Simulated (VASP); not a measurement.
YPt2: single point with LDA

YPt2:

```xyz
6
Lattice="0.0000 3.7950 3.7950 3.7950 0.0000 3.7950 3.7950 3.7950 0.0000" Properties=species:S:1:pos:R:3 pbc="T T T"
Y     0.0000    0.0000    0.0000
Y     1.8975    1.8975    1.8975
Pt    4.7438    4.7438    4.7438
Pt    4.7438    2.8462    2.8462
Pt    2.8463    2.8463    4.7438
Pt    2.8462    4.7438    2.8463
```

```
Program             : VASP 6.6.1
Task                : single point
Functional          : LDA
Potentials or basis : VASP PAW LDA potentials, release 64 (Y_sv, Pt)
Cutoff              : 500 eV
k mesh              : 5 × 5 × 5
Occupations         : gaussian, width 0.05 eV
Spin                : no spin polarisation
```

The pressure is -3.6 GPa. The band gap on the k mesh is zero (bands 31 and 32 overlap by 0.72 eV).

Levels at points of the mesh, in eV from the Fermi level:
| k point | band 28 | band 29 | band 30 | band 31 | band 32 | band 33 | band 34 | band 35 |
| --- | --- | --- | --- | --- | --- | --- | --- | --- |
| (0.00, 0.00, 0.00) | -1.12 | -0.43 | -0.43 | -0.43 | 0.55 | 0.55 | 0.55 | 0.56 |

Wall time 46 s on 1 thread of Intel Xeon 8481C, on a shared host, peak memory 0.22 GiB.

Caveat: the cell stands under tension; spin-orbit coupling is left out, which moves the levels of the heavy elements.
